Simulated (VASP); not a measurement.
Write the native input for VASP 6.6.1 that does the following.

```
Task                   : single point
Functional             : PBE
Potentials or basis    : VASP PAW PBE potentials, release 64 (Cr_pv, Al, Ga_d)
Cutoff                 : 520 eV
k mesh                 : 5 × 2 × 5
Occupations            : fermi-dirac, width 0.1 eV
Spin                   : no spin polarisation
Dipole correction      : no
Further INCAR settings : ALGO = Normal; EDIFF = 1e-06; NBANDS = 56
```

The structure of AlCr3Ga4 lies in POSCAR:

```
AlCr3Ga4
1.0
    3.4456460000      0.0000000000      0.0000000000
    0.0000000000      9.2616180000      0.0000000000
    0.0000000000      0.0000000000      3.4225200000
Cr Al Ga
3 1 4
Direct
    0.0000000000      0.3120000000      0.0000000000
    0.0000000000      0.6880000000      0.0000000000
    0.5000000000      0.0000000000      0.0000000000
    0.5000000000      0.5000000000      0.5000000000
    0.5000000000      0.2120000000      0.5000000000
    0.5000000000      0.7880000000      0.5000000000
    0.0000000000      0.1060000000      0.5000000000
    0.0000000000      0.8940000000      0.5000000000
```

These files were run (other wordings do the same):

INCAR

```
ALGO = Normal
EDIFF = 1E-6
ENCUT = 520
GGA = PE
ISIF = 2
ISMEAR = -1
LASPH = T
LCHARG = F
LREAL = F
LWAVE = F
NBANDS = 56
NELM = 80
PREC = Accurate
SIGMA = 0.1
```

KPOINTS

```
k-points
0
Gamma
  5 2 5
```

Potentials or basis: VASP PAW PBE potentials, release 64 (Cr_pv, Al, Ga_d).

Launch:

```bash
$ cat potpaw_PBE.64/Cr_pv/POTCAR potpaw_PBE.64/Al/POTCAR potpaw_PBE.64/Ga_d/POTCAR > POTCAR
$ mpirun -np 1 vasp_std > vasp.out
```

Results of the run:

The pressure is 32.8 GPa, the largest force is 8.575 eV/Å and the band gap on the k mesh is zero (an odd number of electrons rules out a gap without spin polarisation).

Caveat: the k points lie up to 0.37 Å⁻¹ apart, too coarse for converged energies and pressures of a metal; the run has no spin polarisation; forces of over 1 eV/Å act on the atoms, so gaps and moduli don't describe the material at rest.

Wall time 69 s on 1 thread of Intel(R) Xeon(R) 6975P-C (Granite Rapids), on a shared host, peak memory 0.27 GiB.
